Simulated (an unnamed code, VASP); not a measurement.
Two plane-wave programs on Si

Contents of INCAR:

```
ALGO = Normal
EDIFF = 1E-6
ENCUT = 520
ISIF = 2
ISMEAR = 0
LASPH = T
LCHARG = F
LREAL = F
LWAVE = F
NBANDS = 16
NELM = 80
PREC = Accurate
SIGMA = 0.15
```

Contents of KPOINTS:

```
k-points
0
Gamma
  14 14 14
```

File POSCAR:

```
Si
1.0
   -0.1147147332      2.6473542551      4.5885893296
    2.3172939990      0.0000000000      4.5277891113
    2.4320087322      2.6473542551     -0.0608002183
Si
4
Direct
    0.7297169282      0.2702830718      0.7297169282
    0.2702830718      0.7297169282      0.2702830718
    0.7744251954      0.7744251954      0.2255748046
    0.2255748046      0.2255748046      0.7744251954
```

Input for the unnamed code:

```yaml
crystal:
  lattice:
    - [-0.1147147332, 2.6473542551, 4.5885893296]
    - [2.317293999, 0.0, 4.5277891113]
    - [2.4320087322, 2.6473542551, -0.0608002183]
  atoms:
    - { symbol: Si, position: [0.7297169282, 0.2702830718, 0.7297169282] }
    - { symbol: Si, position: [0.2702830718, 0.7297169282, 0.2702830718] }
    - { symbol: Si, position: [0.7744251954, 0.7744251954, 0.2255748046] }
    - { symbol: Si, position: [0.2255748046, 0.2255748046, 0.7744251954] }
basis:
  ecutwfc: 420
kpoints:
  mp_grid: { grid: [14, 14, 14] }
hamiltonian:
  xc: lda
scf:
  occupations: { method: gaussian, width: 0.15 }
output:
  forces: true
  stress: true
  eigenvalues: true
```

Change from the starting cell: strain -0.0500 x Voigt [0, 0, 0, 0, 1, 0], atoms carried along.

Alike in both runs: task single point; functional LDA; k mesh 14 × 14 × 14; occupations gaussian, width 0.15 eV; no spin polarisation.

|  | VASP | unnamed code |
| --- | --- | --- |
| version | VASP 6.6.1 | unnamed code |
| potentials or method | VASP PAW LDA potentials, release 64 (Si) | scalar-relativistic, plane waves, PAW |
| plane-wave cutoff (eV) | 520 | 420 |
| valence electrons in the cell | 16 | 16 |

```csv
,VASP,unnamed code,unnamed code less VASP
gap on the k mesh at the Fermi level (eV),none,none,-
pressure (GPa),0.1,0.0,-0.08
"traceless stress, the component that is largest in VASP (GPa)",3.82,3.82,-0.005
rms of the force components (eV/Å),0.005,0.004,-0.0005
```

LDA's correlation is that of Perdew and Zunger in VASP and of Perdew and Wang (1992) in the unnamed code. Atom by atom the forces differ by 0.001 eV/Å (rms over components). A gap of «none» marks a metal or a gap that the smearing closes.

Cost of the runs:

|  | unnamed code | VASP |
| --- | --- | --- |
| wall time | 46 s | not given |
| run on | 1 thread | 1 core |
| processor | Intel Xeon Platinum 8259CL (Skylake/Cascade Lake) | Intel Xeon 6975P-C (Granite Rapids) |
| launch command | `dft run input.yaml --threads 1 --pin off --max-ram 2560MiB --backend cpu --events-out ev --progress --plain --runs-dir out` | `mpirun -np 1 vasp_std > vasp.out` |

Each run was timed once on a host shared with other jobs, which can slow it. A time includes anything else that the run computed. The unnamed code was a development build.
